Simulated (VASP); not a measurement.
Write the native input for VASP 6.6.1 that does the following.

* Task: relaxation of cell and atoms
* Functional: PBE
* Potentials or basis: VASP PAW PBE potentials, release 64 (Ba_sv, Zn, P)
* Cutoff: 600 eV
* k mesh: 2 × 2 × 2
* Occupations: gaussian, width 0.1 eV
* Spin: no spin polarisation
* Dipole correction: no
* Further INCAR settings: ALGO = Normal; EDIFF = 1e-06; IBRION = 2; EDIFFG = -0.025; NSW = 80; ISIF = 3

The structure of Ba2ZnP2 lies in POSCAR:

```
Ba2ZnP2
1.0
   -0.0390157086      0.0472882748      6.3918369824
    6.7055564874      0.0763051721     -0.0405101038
    0.0763051721      6.6628442696      0.0490995291
Ba Zn P
4 2 4
Direct
    0.5191153469      0.7790374364      0.7899893016
    0.5136192561      0.1793181284      0.2315139681
    0.0051114052      0.7522951013      0.2129357491
   -0.0043177095      0.2298982425      0.7823791202
    0.7567251066      0.5063156296      0.4911244090
    0.2155337085      0.5344908586      0.4865015159
   -0.0070966060      0.3111851215      0.2793145720
   -0.0185237546      0.7293638958      0.6808609903
    0.5118247554      0.2836631726      0.7400315953
    0.5080084914      0.6944324132      0.3053487786
```

These files were run (other wordings do the same):

INCAR

```
PREC = Accurate
ENCUT = 600
EDIFF = 1E-6
ISMEAR = 0
SIGMA = 0.1
LREAL = False
LASPH = True
NELM = 60
ALGO = Normal
ISIF = 3
LWAVE = False
LCHARG = False
GGA = PE
IBRION = 2
NSW = 80
EDIFFG = -0.025
```

KPOINTS

```
regular mesh
0
Gamma
  2 2 2
```

Potentials or basis: VASP PAW PBE potentials, release 64 (Ba_sv, Zn, P).

The run is started by

```bash
$ cat potpaw_PBE.64/Ba_sv/POTCAR potpaw_PBE.64/Zn/POTCAR potpaw_PBE.64/P/POTCAR > POTCAR
$ mpirun -np 1 vasp_std > vasp.out
```

Results of the run:

The relaxed volume is 29.30 Å³/atom and the relaxed cell is a = 6.416 Å, b = 6.758 Å, c = 6.758 Å, α = 90.05°, β = 90.08°, γ = 90.03°. The space group after relaxing (to 0.1 Å) is P4_2/m (No. 84) and the energy gained by relaxing is 112.1 meV/atom. The ionic steps are 22 and the pressure after relaxing is 0.0 GPa. The largest force after relaxing is 0.024 eV/Å. The band gap on the k mesh is 0.69 eV (least direct gap 0.74 eV).

Caveat: the k points lie up to 0.49 Å⁻¹ apart in the final cell; semilocal functionals underestimate gaps, and a narrow one can read as zero; spin-orbit coupling is left out, which moves the levels of the heavy elements.

Wall time 32 min on 1 thread of Intel(R) Xeon(R) Platinum 8488C (Sapphire Rapids) (shared host), peak memory 0.5 GiB.
